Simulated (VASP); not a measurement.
GaAs (gw), 2 atoms in the cell. The structure is orthorhombic, space group Imm2 (No. 44). The conventional cell has a = 3.962 Å, b = 4.003 Å, c = 5.684 Å, α = 90.00°, β = 90.00°, γ = 90.00°. Within 3.2 Å of Ga (site symmetry mm2) lie 4 As at 2.44 to 2.45 Å. As (site symmetry mm2) has 4 Ga at 2.44 to 2.45 Å within 3.2 Å. 

```yaml
Program: VASP 6.6.1
Task: G0W0 quasiparticle levels
Functional: PBEsol
Potentials_or_basis: VASP PAW PBE potentials, release 64 (Ga_d_GW, As_GW)
Cutoff: 500 eV
k_mesh: 4 × 4 × 4
Occupations: gaussian, width 0.01 eV
Spin: no spin polarisation
Dipole_correction: no
GW_scheme: G0W0
GW_iterations: 1
Cutoff_of_the_response_function: 100
Frequency_points: 48
Empty_bands: 102
Further_INCAR_settings: ALGO = EVGW0; EDIFF = 1e-08; NBANDS = 111
```

Potentials or basis: VASP PAW PBE potentials, release 64 (Ga_d_GW, As_GW).

The run is started by

```sh
$ cat potpaw_PBE.64/Ga_d_GW/POTCAR potpaw_PBE.64/As_GW/POTCAR > POTCAR
$ cp INCAR.step1 INCAR
$ mpirun -np 1 vasp_std > vasp.out
$ cp INCAR.step2 INCAR
$ mpirun -np 1 vasp_std > vasp.out
$ cp INCAR.step3 INCAR
$ mpirun -np 1 vasp_std > vasp.out
```

Hardware: 1 thread of Intel Xeon 8259CL, on a shared host.

Task: How long does it take, and how much memory?

Result: Run time: 8.6 min on 1 thread of Intel Xeon 8259CL, on a shared host, peak memory 0.67 GiB. Counts: k points 18.
